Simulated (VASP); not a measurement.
# NbAg4 (P-3m1) in VASP: single point with PBE

Aim: the single point of NbAg4 with PBE.

Everything below comes from runs of VASP 6.6.1. Logs are shortened: lines on timing, memory, paths and dates and some standing lists are left out, and cuts for length are marked.

**1. The cell of the first run**

Symmetry: P-3m1, No. 164, trigonal system. The conventional cell has a = 2.916 Å, b = 2.916 Å, c = 12.103 Å, α = 90.00°, β = 90.00°, γ = 120.00°. Within 3.8 Å of Nb (site symmetry -3m) lie 6 Nb at 2.92 Å and 6 Ag at 2.98 Å. Within 3.8 Å of Ag (site symmetry 3m) lie 9 Ag at 2.92 to 2.93 Å and 3 Nb at 2.98 Å. Ag (site symmetry 3m) has 12 Ag at 2.92 to 2.93 Å within 3.8 Å.

The cell was generated, and may not be a known phase.

**2. Single point, PBE, collinear spin**

INCAR

```
ALGO = Normal ; EDIFF = 1E-6
ENCUT = 500 ; GGA = PE
GGA_COMPAT = F ; ISIF = 2
ISMEAR = 0 ; ISPIN = 2
LASPH = T ; LCHARG = F
LMAXMIX = 4 ; LORBIT = 11
LREAL = F ; LWAVE = F
MAGMOM = 1 0 0 0 0 ; NBANDS = 40
NELM = 200 ; PREC = Accurate
SIGMA = 0.1
```

KPOINTS

```
k-points
0
Gamma
  6 6 2
```

POSCAR

```
NbAg4
1.0
    2.9160479526      0.0000000000      0.0000000000
   -1.4580239763      2.5253716056      0.0000000000
    0.0000000000      0.0000000000     12.1025144516
Nb Ag
1 4
Direct
    0.0000000000      0.0000000000      0.0000000000
    0.3333333333      0.6666666667      0.7971175997
    0.3333333333      0.6666666667      0.4011259283
    0.6666666667      0.3333333333      0.2028824003
    0.6666666667      0.3333333333      0.5988740717
```

Potentials or basis: VASP PAW PBE potentials, release 64 (Nb_sv, Ag).

Run with:

```sh
$ cat potpaw_PBE.64/Nb_sv/POTCAR potpaw_PBE.64/Ag/POTCAR > POTCAR
$ mpirun -np 1 vasp_std > vasp.out
```

OUTCAR:

```text
EDIFF = 1E-6
   ENCUT = 500
   GGA = PE
   ISIF = 2
   ISMEAR = 0
   ISPIN = 2
   LASPH = T
   LORBIT = 11
   LREAL = F
   NELM = 200
   PREC = Accurate

 ion  position               nearest neighbor table
   1  0.000  0.000  0.000-   2 2.98   4 2.98   2 2.98   4 2.98   4 2.98   2 2.98
   2  0.333  0.667  0.797-   5 2.93   5 2.93   5 2.93   1 2.98   1 2.98   1 2.98
   3  0.333  0.667  0.401-   5 2.93   5 2.93   5 2.93   4 2.93   4 2.93   4 2.93
   4  0.667  0.333  0.203-   3 2.93   3 2.93   3 2.93   1 2.98   1 2.98   1 2.98
   5  0.667  0.333  0.599-   3 2.93   3 2.93   3 2.93   2 2.93   2 2.93   2 2.93

  LATTYP: Found a hexagonal cell.
 ALAT       =     2.9160479526
 C/A-ratio  =     4.1503139346

  Lattice vectors:

 A1 = (   2.9160479526,   0.0000000000,   0.0000000000)
 A2 = (  -1.4580239763,   2.5253716056,   0.0000000000)
 A3 = (   0.0000000000,   0.0000000000,  12.1025144516)

Analysis of symmetry for initial positions (statically):
=====================================================================
 Subroutine PRICEL returns:
 Original cell was already a primitive cell.

 Routine SETGRP: Setting up the symmetry group for a
 hexagonal supercell.

 Subroutine GETGRP returns: Found 12 space group operations
 (whereof 12 operations were pure point group operations)
 out of a pool of 24 trial point group operations.

The static configuration has the point symmetry D_3d.

Analysis of symmetry for dynamics (positions and initial velocities):
=====================================================================
 Subroutine PRICEL returns:
 Original cell was already a primitive cell.

 Routine SETGRP: Setting up the symmetry group for a
 hexagonal supercell.

 Subroutine GETGRP returns: Found 12 space group operations
 (whereof 12 operations were pure point group operations)
 out of a pool of 24 trial point group operations.

The dynamic configuration has the point symmetry D_3d.

Analysis of structural, dynamic, and magnetic symmetry:
=====================================================================
 Subroutine PRICEL returns:
 Original cell was already a primitive cell.

 Routine SETGRP: Setting up the symmetry group for a
 hexagonal supercell.

 Subroutine GETGRP returns: Found 12 space group operations
 (whereof 12 operations were pure point group operations)
 out of a pool of 24 trial point group operations.

The overall configuration has the point symmetry D_3d.

 Subroutine INISYM returns: Found 12 space group operations
 (whereof 12 operations are pure point group operations),
 and found     1 'primitive' translations

----------------------------------------------------------------------------------------

                                     Primitive cell

  volume of cell :      89.1242

  direct lattice vectors                    reciprocal lattice vectors
     2.916047953  0.000000000  0.000000000     0.342929889  0.197990664  0.000000000
    -1.458023976  2.525371606  0.000000000     0.000000000  0.395981327  0.000000000
     0.000000000  0.000000000 12.102514452     0.000000000  0.000000000  0.082627458

  length of vectors
     2.916047953  2.916047953 12.102514452     0.395981327  0.395981327  0.082627458

  position of ions in fractional coordinates (direct lattice)
     0.000000000  0.000000000  0.000000000
     0.333333333  0.666666667  0.797117600
     0.333333333  0.666666667  0.401125928
     0.666666667  0.333333333  0.202882400
     0.666666667  0.333333333  0.598874072

  ion indices of the primitive-cell ions
   primitive index   ion index
                 1           1
                 2           2
                 3           3
                 4           4
                 5           5

----------------------------------------------------------------------------------------

 KPOINTS: k-points

[... 27 lines left out ...]
  0.500000  0.000000  0.000000      3.000000
  0.166667  0.166667  0.000000      6.000000
  0.333333  0.166667  0.000000     12.000000
  0.333333  0.333333  0.000000      2.000000
  0.000000  0.000000  0.500000      1.000000
  0.166667 -0.000000  0.500000      6.000000
  0.333333 -0.000000  0.500000      6.000000
  0.500000  0.000000  0.500000      3.000000
  0.166667  0.166667  0.500000      6.000000
  0.333333  0.166667  0.500000     12.000000
  0.333333  0.333333  0.500000      2.000000
   k-points           NKPTS =     14   k-points in BZ     NKDIM =     14   number of bands    NBANDS=     40
   number of dos      NEDOS =    301   number of ions     NIONS =      5
   total plane-waves  NPLWV =  51840
   dimension x,y,z NGX =    24 NGY =   24 NGZ =   90
   dimension x,y,z NGXF=    48 NGYF=   48 NGZF=  180
   ions per type =               1   4
   NGX,Y,Z   is equivalent  to a cutoff of  13.68, 13.68, 12.36 a.u.
   NGXF,Y,Z  is equivalent  to a cutoff of  27.37, 27.37, 24.73 a.u.
 SYSTEM =  unknown system
   PREC   = accura    normal or accurate (medium, high low for compatibility)
   ISTART =      0    job   : 0-new  1-cont  2-samecut
   ICHARG =      2    charge: 1-file 2-atom 10-const
   ISPIN  =      2    spin polarized calculation?
   LNONCOLLINEAR =      F non collinear calculations
   LSORBIT =      F    spin-orbit coupling
   LASPH  =      T    aspherical Exc in radial PAW
   ENCUT  =  500.0 eV  36.75 Ry    6.06 a.u.   5.32  5.32 22.07*2*pi/ulx,y,z
   NELM   =    200;   NELMIN=  2; NELMDL= -5     # of ELM steps
   EDIFF  = 0.1E-05   stopping-criterion for ELM
   LREAL  =      F    real-space projection
   EDIFFG = 0.1E-04   stopping-criterion for IOM
   NSW    =      0    number of steps for IOM
   IBRION =     -1    ionic relax: 0-MD 1-quasi-New 2-CG
   NFREE  =      0    steps in history (QN), initial steepest desc. (CG)
   ISIF   =      2    stress and relaxation
   ISYM   =      2    0-nonsym 1-usesym 2-fastsym
   POTIM  = 0.5000    time-step for ionic-motion
   TEBEG  =    0.0;   TEEND  =   0.0 temperature during run
   PSTRESS=    0.0 pullay stress
   NELECT =      57.0000    total number of electrons
   NUPDOWN=      -1.0000    fix difference up-down
   EMIN   =  10.00;   EMAX   =-10.00  energy-range for DOS
   EFERMI =   0.00;   METHOD = LEGACY
   ISMEAR =     0;   SIGMA  =   0.10  broadening in eV -4-tet -1-fermi 0-gaus
   EFERMI_NEDOS =   21; number of points for ismear=-14 and -15
   IALGO  =     38    algorithm
   IMIX   =      4    mixing-type and parameters
     AMIX     =   0.40;   BMIX     =  1.00
     AMIX_MAG =   1.60;   BMIX_MAG =  1.00
  volume/ion in A,a.u.               =      17.82       120.29
  Fermi-wavevector in a.u.,A,eV,Ry     =   1.410483  2.665427 27.068287  1.989463
  Thomas-Fermi vector in A             =   2.532432
   LORBIT       =     11    0 simple, 1 ext, 2 COOP (PROOUT), +10 PAW based schemes
   GGA     = PE    functional components
   LHFCALC =     F    Hartree Fock is set to
   AEXX    =    0.0000 exact exchange contribution
   IVDW    =     0    specifies the selected vdW correction
   LEPSILON=     F    determine dielectric tensor
   LRPA    =     F    only Hartree local field effects (RPA)
 spin polarized calculation
 Gauss-broadening in eV      SIGMA  =   0.10
  energy-cutoff  :      500.00
  volume of cell :       89.12
 maximum number of plane-waves:      2289
 NGX is ok and might be reduce to    24

 number of electron      57.0000011 magnetization       0.0056518

 number of electron      57.0000011 magnetization      -0.0006438

 Free energy of the ion-electron system (eV)
  ---------------------------------------------------
  ext. energy  EPLUGINS =         0.00000000
  ---------------------------------------------------
  free energy    TOTEN  =       -20.44957759 eV

  energy without entropy =      -20.44186203  energy(sigma->0) =      -20.44571981

 E-fermi :   8.7591     XC(G=0): -12.0858

 val. band max:        8.7332596406   @ k =   0.5000   0.0000   0.5000
 cond. band min:       8.8510894087   @ k =   0.3333  -0.0000   0.5000
 fundamental gap:      0.1178297681
 Fermi energy:         8.7591487406

 spin component 1

 k-point     1 :       0.0000    0.0000    0.0000
  band No.  band energies     occupation
      1     -46.1880      1.00000
      2     -22.4175      1.00000
      3     -21.5526      1.00000
      4     -21.5526      1.00000
      5       1.2587      1.00000
      6       2.1763      1.00000
[... 591 lines left out ...]
     39      16.2642      0.00000
     40      16.2642      0.00000
 Fermi energy:         8.7591487406

 spin component 2

 k-point     1 :       0.0000    0.0000    0.0000
  band No.  band energies     occupation
      1     -46.1879      1.00000
      2     -22.4174      1.00000
      3     -21.5525      1.00000
      4     -21.5525      1.00000
      5       1.2584      1.00000
      6       2.1761      1.00000
[... 591 lines left out ...]
     39      16.2641      0.00000
     40      16.2641      0.00000

------------------------ aborting loop because EDIFF is reached ----------------------------------------

  FORCE on cell =-STRESS in cart. coord.  units (eV):
  Direction    XX          YY          ZZ          XY          YZ          ZX
  --------------------------------------------------------------------------------------
  -------------------------------------------------------------------------------------
  Total       -0.0531267     -0.0531267     -0.0427218      0.0000000      0.0000000     -0.0000000
  in kB       -0.9550545     -0.9550545     -0.7680055      0.0000000      0.0000000     -0.0000000
  external PRESSURE =      -0.8927048 kB  Pullay stress =       0.0000000 kB

 VOLUME and BASIS-vectors are now :
 -----------------------------------------------------------------------------
  energy-cutoff  :      500.00
  volume of cell :       89.12
      direct lattice vectors                 reciprocal lattice vectors
     2.916047953  0.000000000  0.000000000     0.342929889  0.197990664  0.000000000
    -1.458023976  2.525371606  0.000000000     0.000000000  0.395981327  0.000000000
     0.000000000  0.000000000 12.102514452     0.000000000  0.000000000  0.082627458

 POSITION                                       TOTAL-FORCE (eV/Angst)
 -----------------------------------------------------------------------------------
      0.00000      0.00000      0.00000        -0.000000      0.000000      0.000000
     -0.00000      1.68358      9.64713         0.000000     -0.000000     -0.001735
     -0.00000      1.68358      4.85463         0.000000      0.000000     -0.004394
      1.45802      0.84179      2.45539         0.000000      0.000000      0.001735
      1.45802      0.84179      7.24788        -0.000000      0.000000      0.004394
 -----------------------------------------------------------------------------------
    total drift:                               -0.000000      0.000000      0.000000

  FREE ENERGIE OF THE ION-ELECTRON SYSTEM (eV)
  ---------------------------------------------------
  free  energy   TOTEN  =       -20.4495775917 eV

  energy  without entropy=      -20.4418620286  energy(sigma->0) =      -20.44571981

 total charge

# of ion       s       p       d       tot
------------------------------------------
    1        2.201   5.969   2.460  10.630
    2        0.447   0.324   9.121   9.891
    3        0.420   0.273   9.160   9.853
    4        0.447   0.324   9.121   9.891
    5        0.420   0.273   9.160   9.853
--------------------------------------------------
tot          3.934   7.163  39.021  50.118

 magnetization (x)

# of ion       s       p       d       tot
------------------------------------------
    1        0.000  -0.000   0.000   0.000
    2       -0.000  -0.000   0.000  -0.000
    3       -0.000  -0.000   0.000  -0.000
    4       -0.000  -0.000   0.000  -0.000
    5       -0.000  -0.000   0.000  -0.000
--------------------------------------------------
tot          0.000  -0.000   0.000   0.000
```

Wall time 3.4 min (1 thread of Intel Xeon 8481C, shared host); peak memory 0.29 GiB.

What came out:

```
Free energy                                           : -20.4496 eV
Pressure                                              : -0.1 GPa
Largest force                                         : 0.004 eV/Å
Net moment                                            : 0.00 μB per cell
Valence electrons inside the program's atomic spheres : Nb 10.63; Ag 9.89, 9.85 (each value once)
```

Forces on the atoms (eV/Å):
```
Nb   0.000  0.000  0.000
Ag   0.000  0.000 -0.002
Ag   0.000  0.000 -0.004
Ag   0.000  0.000  0.002
Ag   0.000  0.000  0.004
```

Levels at points of the mesh, in eV from the Fermi level:
Spin up:
```
           k point  band 24  band 25  band 26  band 27  band 28  band 29  band 30  band 31  band 32  band 33
(0.00, 0.00, 0.00)    -3.55    -3.55    -3.28    -3.28    -2.82    -1.78    -0.94     0.52     0.52     3.05
(0.50, 0.00, 0.00)    -2.93    -2.69    -1.65    -0.24     0.20     0.44     1.26     2.12     2.19     3.29
(0.00, 0.00, 0.50)    -3.86    -3.52    -3.52    -3.29    -3.29    -1.87    -0.28     0.52     0.52     3.05
(0.50, 0.00, 0.50)    -2.93    -2.72    -1.64    -0.30    -0.03     0.83     1.19     2.12     2.22     3.42
```
Spin down:
| k point | band 25 | band 26 | band 27 | band 28 | band 29 | band 30 | band 31 | band 32 |
| --- | --- | --- | --- | --- | --- | --- | --- | --- |
| (0.00, 0.00, 0.00) | -3.55 | -3.28 | -3.28 | -2.82 | -1.78 | -0.95 | 0.52 | 0.52 |
| (0.50, 0.00, 0.00) | -2.69 | -1.65 | -0.24 | 0.20 | 0.43 | 1.26 | 2.12 | 2.19 |
| (0.00, 0.00, 0.50) | -3.52 | -3.52 | -3.29 | -3.29 | -1.87 | -0.28 | 0.52 | 0.52 |
| (0.50, 0.00, 0.50) | -2.72 | -1.64 | -0.30 | -0.03 | 0.83 | 1.19 | 2.12 | 2.22 |

Caveat: the k points lie up to 0.41 Å⁻¹ apart.
